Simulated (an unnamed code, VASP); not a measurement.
One calculation of SiC, two programs

Contents of INCAR:

```
SYSTEM = SiC
ALGO = Normal
EDIFF = 1E-6
EDIFFG = -0.04
ENCUT = 600
GGA = PE
IBRION = 2
ISIF = 3
ISMEAR = 0
LASPH = .TRUE.
LCHARG = .FALSE.
LREAL = .FALSE.
LWAVE = .FALSE.
NELM = 80
NSW = 90
PREC = Accurate
SIGMA = 0.1
```

File KPOINTS:

```
k-points
0
G
  4 4 6
  0 0 0
```

The input POSCAR:

```
SiC
1.0
    5.0618404500      0.0000000000      0.0000000000
    0.0000000000      5.0618404500      0.0000000000
    0.0000000000      0.0000000000      2.7633232900
Si C
4 4
Direct
    0.6692432600      0.6692432600      0.5000000000
    0.1692432600      0.8307567400      0.2500000000
    0.3307567400      0.3307567400      0.0000000000
    0.8307567400      0.1692432600      0.7500000000
    0.8307567400      0.8307567400      0.0000000000
    0.3307567400      0.6692432600      0.7500000000
    0.1692432600      0.1692432600      0.5000000000
    0.6692432600      0.3307567400      0.2500000000
```

Input for the unnamed code:

```yaml
crystal:
  lattice:
    - [5.06184045, 0.0, 0.0]
    - [0.0, 5.06184045, 0.0]
    - [0.0, 0.0, 2.76332329]
  atoms:
    - { symbol: Si, position: [0.66924326, 0.66924326, 0.5] }
    - { symbol: Si, position: [0.16924326, 0.83075674, 0.25] }
    - { symbol: Si, position: [0.33075674, 0.33075674, 0.0] }
    - { symbol: Si, position: [0.83075674, 0.16924326, 0.75] }
    - { symbol: C, position: [0.83075674, 0.83075674, 0.0] }
    - { symbol: C, position: [0.33075674, 0.66924326, 0.75] }
    - { symbol: C, position: [0.16924326, 0.16924326, 0.5] }
    - { symbol: C, position: [0.66924326, 0.33075674, 0.25] }
basis:
  ecutwfc: 420
kpoints:
  mp_grid: { grid: [4, 4, 6] }
hamiltonian:
  xc: pbe
scf:
  occupations: { method: gaussian, width: 0.1 }
  lower_state_search: "off"
output:
  forces: true
  stress: true
  eigenvalues: true
relax:
  adjacent_minimum: "off"
  f_tol: 0.04
  max_steps: 70
  cell: { stress_tol: 0.4 }
```

Alike in both runs: task relaxation of cell and atoms; functional PBE; k mesh 4 × 4 × 6; occupations gaussian, width 0.1 eV; no spin polarisation.

|  | VASP | unnamed code |
| --- | --- | --- |
| version | VASP 6.6.1 | unnamed code |
| potentials or method | VASP PAW PBE potentials, release 64 (Si, C), cutoff 600 eV | scalar-relativistic, plane waves, PAW |
| valence electrons in the cell | 32 | 32 |

|  | VASP | unnamed code | unnamed code less VASP |
| --- | --- | --- | --- |
| gap on the k mesh at the Fermi level, each at its own relaxed structure (eV) | 0.57 | 0.57 | 0.000 |
| relaxed volume (Å³/atom) | 10.46 | 10.44 | -0.018 |
| relaxed length of the cell vector where the two differ most in proportion (Å) | 2.937 | 2.934 | -0.0027 |

Noted on VASP's run: the volume moved by over 15 %.

Cost of the runs:

- unnamed code: 39 s of wall time on 1 thread of an Arm Neoverse V1, started by `dft run input.yaml --threads 1 --pin off --max-ram 2560MiB --backend cpu --events-out ev --progress --plain --runs-dir out`.

Each time is that of a single run on a shared host, so it is rough. The unnamed code's time covers its whole relaxation, of 8 steps. The unnamed code was a development build. These times show the scale of the cost.
